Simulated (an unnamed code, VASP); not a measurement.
# Two plane-wave programs on Se

INCAR

```
  PREC = Accurate
  ENCUT = 520
  EDIFF = 1E-7
  ISMEAR = -1
  SIGMA = 0.1
  LREAL = False
  LASPH = True
  NELM = 80
  ALGO = Normal
  ISIF = 2
  LWAVE = False
  LCHARG = True
  LELF = True
  LVHAR = True
  NBANDS = 9
```

KPOINTS

```
Automatic mesh
0
Gamma
  13 13 13
```

POSCAR

```
Se
1.0
    2.8059176126      0.0000000000      0.0000000000
    0.0000000000      2.8059176126      0.0000000000
    0.0000000000      0.0000000000      2.8059176126
Se
1
Direct
    0.0000000000      0.0000000000      0.0000000000
```

Input for the unnamed code:

```yaml
crystal:
  lattice:
    - [2.8059176126, 0.0, 0.0]
    - [0.0, 2.8059176126, 0.0]
    - [0.0, 0.0, 2.8059176126]
  atoms:
    - { symbol: Se, position: [0.0, 0.0, 0.0] }
hamiltonian:
  xc: lda
  pseudopotentials:
    kind: paw
    paw:
      Se: "pseudopotentials/Se.paw"
basis:
  ecutwfc: 420
  fft_grid_basis: typed
kpoints:
  mp_grid: { grid: [13, 13, 13], shift: [0, 0, 0] }
magnetization:
  spin_polarized: false
scf:
  occupations: { method: fermi_dirac, width: 0.1 }
  lower_state_search: "off"
output:
  stress: true
  write_density: true
  write_potential: true
  elf: true
  volumetric_format: npy
```

Alike in both runs: task single point; functional LDA; k mesh 13 × 13 × 13; occupations fermi-dirac, width 0.1 eV; no spin polarisation.

```csv
,VASP,unnamed code
version,VASP 6.6.1,unnamed code
potentials or method,"VASP PAW LDA potentials, release 64 (Se), cutoff 520 eV","plane waves (420 eV) with PAW, scalar-relativistic"
valence electrons in the cell,6,16
```

|  | VASP | unnamed code | unnamed code less VASP |
| --- | --- | --- | --- |
| pressure (GPa) | -2.9 | -3.1 | -0.16 |

LDA's correlation is that of Perdew and Zunger in VASP and of Perdew and Wang (1992) in the unnamed code. VASP's potentials hold 6 valence electrons a cell and the unnamed code's 16, so a difference there can come from the potentials and not from the codes.
